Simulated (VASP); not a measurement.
Wanted: the native input for a VASP 6.6.1 run.

* Task: single point
* Functional: PBE
* Potentials or basis: VASP PAW PBE potentials, release 64 (Hg, O)
* Cutoff: 600 eV
* k mesh: 3 × 3 × 2
* Occupations: gaussian, width 0.15 eV
* Spin: no spin polarisation
* Dipole correction: no
* Further INCAR settings: ALGO = Normal; EDIFF = 1e-06; NBANDS = 39

The structure of Hg2O lies in POSCAR:

```
Hg2O
1.0
    4.7207137358      0.0000000000      0.0000000000
   -2.3603568679      4.0882580192      0.0000000000
    0.0000000000      0.0000000000      8.4294909133
Hg O
4 2
Direct
    0.3333333333      0.6666666667      0.4496506446
    0.6666666667      0.3333333333      0.9496506446
    0.0000000000      0.0000000000      0.7898804615
    0.0000000000      0.0000000000      0.2898804615
    0.0000000000      0.0000000000      0.5458848139
    0.0000000000      0.0000000000      0.0458848139
```

The cell was generated, and may not be a known phase.

The input as run:

INCAR

```
  PREC = Accurate
  ENCUT = 600
  EDIFF = 1E-6
  ISMEAR = 0
  SIGMA = 0.15
  LREAL = False
  LASPH = True
  NELM = 120
  ALGO = Normal
  ISIF = 2
  LWAVE = False
  LCHARG = True
  GGA = PE
  LELF = True
  LVHAR = True
  NBANDS = 39
  GGA_COMPAT = False
```

KPOINTS

```
Automatic mesh
0
Gamma
  3 3 2
```

Potentials or basis: VASP PAW PBE potentials, release 64 (Hg, O).

Launch:

```console
$ cat potpaw_PBE.64/Hg/POTCAR potpaw_PBE.64/O/POTCAR > POTCAR
$ mpirun -np 1 vasp_std > vasp.out
```

It gave:

The pressure is 0.8 GPa and the largest force is 0.017 eV/Å. The band gap on the k mesh is zero (bands 30 and 31 overlap by 0.13 eV).

Caveat: the k points lie up to 0.51 Å⁻¹ apart; semilocal functionals underestimate gaps, and a narrow one can read as zero; spin-orbit coupling is left out, which moves the levels of the heavy elements.

It took 72 s on 1 thread of Intel(R) Xeon(R) Processor (Emerald Rapids) (shared host), peak memory 0.33 GiB.
